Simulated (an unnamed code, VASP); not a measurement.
One calculation of GaAs5, two programs

The input INCAR:

```
SYSTEM = GaAs5
PREC = Accurate
ENCUT = 600
EDIFF = 1E-7
ISMEAR = 0
SIGMA = 0.1
LREAL = .False.
LASPH = .True.
NELM = 100
ALGO = Normal
ISIF = 3
LWAVE = .False.
LCHARG = .False.
GGA = PE
IBRION = 2
NSW = 90
EDIFFG = -0.04
```

KPOINTS

```
regular mesh
0
Gamma
  6 6 4
  0 0 0
```

POSCAR

```
GaAs5
1.0
    5.2294230400      0.0000000000      0.0000000000
   -2.6147115200      4.5288132000      0.0000000000
    0.0000000000      0.0000000000      6.1019020100
Ga As
1 5
Direct
    0.0000000000      0.0000000000      0.0000000000
    0.3333333300      0.6666666700      0.7346208700
    0.3333333300      0.6666666700      0.2653791300
    0.6666666700      0.3333333300      0.2653791300
    0.6666666700      0.3333333300      0.7346208700
    0.0000000000      0.0000000000      0.5000000000
```

Input for the unnamed code:

```yaml
crystal:
  lattice:
    - [5.22942304, 0.0, 0.0]
    - [-2.61471152, 4.5288132, 0.0]
    - [0.0, 0.0, 6.10190201]
  atoms:
    - { symbol: Ga, position: [0.0, 0.0, 0.0] }
    - { symbol: As, position: [0.33333333, 0.66666667, 0.73462087] }
    - { symbol: As, position: [0.33333333, 0.66666667, 0.26537913] }
    - { symbol: As, position: [0.66666667, 0.33333333, 0.26537913] }
    - { symbol: As, position: [0.66666667, 0.33333333, 0.73462087] }
    - { symbol: As, position: [0.0, 0.0, 0.5] }
basis:
  ecutwfc: 420
kpoints:
  mp_grid: { grid: [6, 6, 4] }
hamiltonian:
  xc: pbe
scf:
  occupations: { method: gaussian, width: 0.1 }
  lower_state_search: "off"
output:
  forces: true
  stress: true
  eigenvalues: true
relax:
  adjacent_minimum: "off"
  f_tol: 0.04
  max_steps: 70
  cell: { stress_tol: 0.4 }
```

Alike in both runs: task relaxation of cell and atoms; functional PBE; k mesh 6 × 6 × 4; occupations gaussian, width 0.1 eV; no spin polarisation.

```csv
,VASP,unnamed code
version,VASP 6.6.1,unnamed code
potentials or method,"VASP PAW PBE potentials, release 64 (Ga_d, As)","scalar-relativistic, plane waves, PAW"
plane-wave cutoff (eV),600,420
valence electrons in the cell,38,88
```

|  | VASP | unnamed code | unnamed code less VASP |
| --- | --- | --- | --- |
| gap on the k mesh at the Fermi level, each at its own relaxed structure (eV) | none | none | - |
| relaxed volume (Å³/atom) | 20.96 | 20.96 | -0.002 |
| relaxed length of the cell vector where the two differ most in proportion (Å) | 5.882 | 5.889 | +0.0074 |

A gap of «none» marks a metal or a gap that the smearing closes. VASP's potentials hold 38 valence electrons a cell and the unnamed code's 88, so a difference there can come from the potentials and not from the codes.

Time and hardware:

- unnamed code: 72 s of wall time on 1 thread of an Intel Xeon Platinum 8259CL (Skylake/Cascade Lake), started by `dft run input.yaml --threads 1 --pin off --max-ram 2560MiB --backend cpu --events-out ev --progress --plain --runs-dir out`.

Each run was timed once on a shared host, so it is rough. The unnamed code's time covers its whole relaxation, of 7 steps. The unnamed code was a development build. These times show the scale of the cost.
